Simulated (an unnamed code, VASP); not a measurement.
One calculation of GaN, two programs

```
Ga N
1.0
     0.00000    2.09130    2.09130
     2.09130    0.00000    2.09130
     2.09130    2.09130    0.00000
Ga N
1 1
Direct
  0.00000 0.00000 0.00000
  0.50000 0.50000 0.50000
```

Alike in both runs: functional LDA; k mesh 8 × 8 × 8; occupations gaussian, width 0.1 eV; no spin polarisation.

The unnamed code relaxed the structure, and its values are those at the end. VASP's run is a single point on that final structure, the one shown.

|  | VASP | unnamed code |
| --- | --- | --- |
| version | VASP 6.6.1 | unnamed code |
| potentials or method | VASP PAW LDA potentials, release 64 (Ga_d, N_h) | scalar-relativistic, plane waves, PAW |
| plane-wave cutoff (eV) | 1330 | 420 |
| valence electrons in the cell | 18 | 18 |

```csv
,VASP,unnamed code,unnamed code less VASP
gap on the k mesh at the Fermi level (eV),0.63,0.61,-0.021
least direct gap on the mesh (eV),3.24,3.21,-0.032
pressure (GPa),1.0,-0.3,-1.31
```

LDA's correlation is that of Perdew and Zunger in VASP and of Perdew and Wang (1992) in the unnamed code.

Run times:

- unnamed code: 1.1 s of wall time on 4 threads of an Intel Xeon Platinum 8488C (Sapphire Rapids), started by `dft run input.yaml --threads 4 --pin off --max-ram 10240MiB --backend cpu --events-out ev --progress --plain --runs-dir out`.

Each time is that of a single run on a host shared with other jobs, which can slow it. The unnamed code's time covers its whole relaxation, of 5 steps. The unnamed code was a development build. These times show the scale of the cost.
